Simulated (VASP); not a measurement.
## HgS (Cinnabar): single point with PBEsol

HgS (Cinnabar):

```xyz
6
Lattice="4.1450 0.0000 0.0000 -2.0725 3.5897 0.0000 0.0000 0.0000 9.4960" Properties=species:S:1:pos:R:3 pbc="T T T"
Hg    2.9836    0.0000    6.3307
Hg   -1.4918    2.5838    3.1653
Hg    0.5807    1.0058    0.0000
S     2.0265    0.0000    1.5827
S    -1.0132    1.7550    7.9133
S     1.0593    1.8347    4.7480
```

| Item | Value |
| --- | --- |
| Program | VASP 6.6.1 |
| Task | single point |
| Functional | PBEsol |
| Potentials or basis | VASP PAW PBE potentials, release 64 (Hg, S) |
| Cutoff | 500 eV |
| k mesh | 6 × 6 × 2 |
| Occupations | gaussian, width 0.1 eV |
| Spin | no spin polarisation |
| Dipole correction | no |
| Further INCAR settings | ALGO = Normal; EDIFF = 1e-06; NBANDS = 36 |

The pressure is 1.0 GPa and the largest force is 0.257 eV/Å. The band gap on the k mesh is 1.40 eV, direct.

Forces in eV/Å, atoms in the order of the input:
```
Hg   0.005  0.000  0.000
Hg  -0.002  0.004  0.000
Hg  -0.002 -0.004  0.000
S    0.257  0.000  0.000
S   -0.129  0.223  0.000
S   -0.129 -0.223  0.000
```

Stress tensor (GPa, compression positive):
```
0.93 0.00 0.00
0.00 0.93 0.00
0.00 0.00 1.05
```

Levels at points of the mesh, in eV from the valence-band top:
```csv
k point,band 24,band 25,band 26,band 27,band 28,band 29,band 30,band 31
"(0.00, 0.00, 0.00)",-1.41,-0.31,0.00,0.00,1.40,3.28,3.28,4.87
"(0.50, 0.00, 0.00)",-2.03,-1.10,-0.73,-0.64,1.71,2.96,3.00,3.33
"(0.00, 0.00, 0.50)",-1.29,-0.06,-0.01,-0.01,2.31,2.31,2.90,4.80
"(0.50, 0.00, 0.50)",-1.82,-1.74,-0.73,-0.67,2.00,2.68,3.06,4.01
```

Wall time 35 s on 1 thread of AMD EPYC 9R45 96-Core Processor (Zen 5), on a shared host, peak memory 0.22 GiB.

Caveat: the PAW data sets were made with another functional, which shifts forces and pressure a little; spin-orbit coupling is left out, which moves the levels of the heavy elements. A k mesh can miss the band edges.
